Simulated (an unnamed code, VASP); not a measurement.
## Cl: VASP beside the unnamed code

INCAR

```
PREC     = Accurate       # precision mode
ENCUT    = 520            # plane-wave cutoff, eV
EDIFF    = 1E-7           # SCF threshold, eV
ISMEAR   = -1             # smearing method
SIGMA    = 0.1            # smearing width, eV
LREAL    = F              # projectors in reciprocal space
LASPH    = T              # aspherical terms in the spheres
NELM     = 100            # most SCF steps
ALGO     = Normal         # electronic algorithm
ISIF     = 2              # what is computed and relaxed
LWAVE    = F              # write WAVECAR
LCHARG   = F              # write CHGCAR
GGA      = PE             # functional
NBANDS   = 14             # bands
```

The input KPOINTS:

```
regular mesh
0
Gamma
  11 11 11
```

POSCAR

```
Cl
1.0
    0.0000000000      2.8773662493      2.8773662493
    2.8773662493      0.0000000000      2.8773662493
    2.8773662493      2.8773662493      0.0000000000
Cl
2
Direct
   -0.1250000000     -0.1250000000     -0.1250000000
    0.1250000000      0.1250000000      0.1250000000
```

Input for the unnamed code:

```yaml
crystal:
  lattice:
    - [0.0, 2.8773662493, 2.8773662493]
    - [2.8773662493, 0.0, 2.8773662493]
    - [2.8773662493, 2.8773662493, 0.0]
  atoms:
    - { symbol: Cl, position: [-0.125, -0.125, -0.125] }
    - { symbol: Cl, position: [0.125, 0.125, 0.125] }
kpoints:
  mp_grid: { grid: [11, 11, 11] }
scf:
  occupations: { method: fermi_dirac, width: 0.1 }
hamiltonian:
  xc: pbe
  pseudopotentials: { kind: all_electron, lapw: { basis_error: 0.001 } }
output:
  forces: true
  stress: true
  eigenvalues: true
  populations: true
```

Change from the starting cell: volume scaled by 0.7, LAPW.

Alike in both runs: task single point; functional PBE; k mesh 11 × 11 × 11; occupations fermi-dirac, width 0.1 eV; no spin polarisation.

|  | VASP | unnamed code |
| --- | --- | --- |
| version | VASP 6.6.1 | unnamed code |
| potentials or method | VASP PAW PBE potentials, release 64 (Cl), cutoff 520 eV | all-electron LAPW, scalar-relativistic |

|  | VASP | unnamed code | unnamed code less VASP |
| --- | --- | --- | --- |
| pressure (GPa) | 14.0 | 14.1 | +0.14 |

The unnamed code ran all-electron here, and VASP with PAW potentials.

Run times:

- unnamed code: 7.8 s of wall time on 1 thread of an Arm Neoverse V1, started by `dft run input.yaml --threads 1 --pin off --max-ram 2048MiB --backend cpu --events-out ev --progress --plain --runs-dir out`.

Each run was timed once on a shared host, so it is rough. A run may also have computed things that aren't shown. The unnamed code was a development build.
